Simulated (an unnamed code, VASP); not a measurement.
## Two plane-wave programs on HC20

```
C H
1.0
     7.20155    0.00000    0.00000
    -3.31941    7.79078    0.00000
     0.00000    0.00000   22.79168
C H
40 2
Cartesian
  1.2478 1.2988 4.0000
  -0.4119 5.1941 4.0000
  4.8486 1.2988 4.0000
  3.1889 5.1941 4.0000
  0.6932 2.5966 4.0000
  -0.9665 6.4920 4.0000
  4.2940 2.5966 4.0000
  2.6343 6.4920 4.0000
  0.4180 3.2465 5.2223
  -1.2417 7.1418 5.2223
  4.0188 3.2465 5.2223
  2.3591 7.1418 5.2223
  1.5231 0.6489 5.2223
  -0.1366 4.5443 5.2223
  5.1239 0.6489 5.2223
  3.4642 4.5443 5.2223
  1.2442 1.3061 6.4438
  -0.4155 5.2015 6.4438
  4.8450 1.3061 6.4438
  3.1853 5.2015 6.4438
  0.6969 2.5893 6.4438
  -0.9628 6.4846 6.4438
  4.2976 2.5893 6.4438
  2.6379 6.4846 6.4438
  0.4122 3.2592 7.6703
  -1.2475 7.1546 7.6703
  4.0130 3.2592 7.6703
  2.3533 7.1546 7.6703
  1.5289 0.6362 7.6703
  -0.1308 4.5316 7.6703
  5.1296 0.6362 7.6703
  3.4699 4.5316 7.6703
  1.2137 1.3803 8.7917
  -0.4460 5.2757 8.7917
  4.8144 1.3803 8.7917
  3.1547 5.2757 8.7917
  0.7274 2.5151 8.7917
  -0.9323 6.4105 8.7917
  4.3282 2.5151 8.7917
  2.6685 6.4105 8.7917
  6.4216 1.8274 9.2417
  5.8356 3.2028 9.2417
```

Alike in both runs: task single point; functional LDA; k mesh 4 × 4 × 1; occupations gaussian, width 0.05 eV; no spin polarisation.

|  | VASP | unnamed code |
| --- | --- | --- |
| version | VASP 6.6.1 | unnamed code |
| potentials or method | VASP PAW LDA potentials, release 64 (C, H), cutoff 520 eV | scalar-relativistic, plane waves, PAW |
| valence electrons in the cell | 162 | 162 |

```tsv
	VASP	unnamed code	unnamed code less VASP
gap on the k mesh at the Fermi level (eV)	none	none	-
rms of the force components (eV/Å)	1.999	2.003	+0.0039
```

LDA's correlation is that of Perdew and Zunger in VASP and of Perdew and Wang (1992) in the unnamed code. Atom by atom the forces differ by 0.030 eV/Å (rms over components). A gap of «none» marks a metal or a gap that the smearing closes.

Time and hardware:

|  | VASP | unnamed code |
| --- | --- | --- |
| wall time | not given | 96 s |
| run on | 1 core | 4 threads |
| processor | Intel Xeon 6975P-C (Granite Rapids) | Arm Neoverse N1 |
| launch command | `mpirun -np 1 vasp_std > vasp.out` | `dft run input.yaml --threads 4 --pin off --max-ram 12288MiB --backend cpu --events-out ev --progress --plain --runs-dir out` |

Each run was timed once on a shared host, so it is rough. A time includes anything else that the run computed. The unnamed code was a development build. These times show the scale of the cost.
